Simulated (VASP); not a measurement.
Set up this calculation in VASP 6.6.1, as the native input.

```
Task                   : single point
Functional             : PBE
Potentials or basis    : VASP PAW PBE potentials, release 64 (Mn_pv, O)
Cutoff                 : 600 eV
k mesh                 : 14 × 14 × 14
Occupations            : gaussian, width 0.05 eV
Spin                   : no spin polarisation
Dipole correction      : no
Further INCAR settings : ALGO = Normal; EDIFF = 1e-06; NBANDS = 16
```

The structure of MnO lies in POSCAR:

```
MnO
1.0
    0.0000000000      2.0780916417      2.0780916417
    2.0780916417      0.0000000000      2.0780916417
    2.0780916417      2.0780916417      0.0000000000
Mn O
1 1
Direct
    0.0000000000      0.0000000000      0.0000000000
    0.5000000000      0.5000000000      0.5000000000
```

The input as run:

INCAR

```
SYSTEM = MnO
PREC     = Accurate       ! precision mode
ENCUT    = 600            ! plane-wave cutoff, eV
EDIFF    = 1E-6           ! SCF threshold, eV
ISMEAR   = 0              ! smearing method
SIGMA    = 0.05           ! smearing width, eV
LREAL    = .FALSE.        ! projectors in reciprocal space
LASPH    = .TRUE.         ! aspherical terms in the spheres
NELM     = 120            ! most SCF steps
ALGO     = Normal         ! electronic algorithm
ISIF     = 2              ! what is computed and relaxed
LWAVE    = .FALSE.        ! write WAVECAR
LCHARG   = .FALSE.        ! write CHGCAR
GGA      = PE             ! functional
NBANDS   = 16             ! bands
GGA_COMPAT= .FALSE.
```

KPOINTS

```
regular mesh
0
G
  14 14 14
  0 0 0
```

Potentials or basis: VASP PAW PBE potentials, release 64 (Mn_pv, O).

The run is started by

```bash
$ cat potpaw_PBE.64/Mn_pv/POTCAR potpaw_PBE.64/O/POTCAR > POTCAR
$ mpirun -np 1 vasp_std > vasp.out
```

Results of the run:

The pressure is -8.3 GPa and the band gap on the k mesh is zero (an odd number of electrons rules out a gap without spin polarisation).

Caveat: the cell stands under tension; an odd number of electrons without spin polarisation forces a metal; a magnetic or distorted state may lie lower; the run has no spin polarisation; semilocal functionals often make such compounds metallic where correlation or magnetic order opens a gap, which also shifts bond lengths.

Wall time 9.7 s on 1 thread of Intel(R) Xeon(R) 6975P-C (Granite Rapids), with other jobs on the host, peak memory 0.16 GiB.
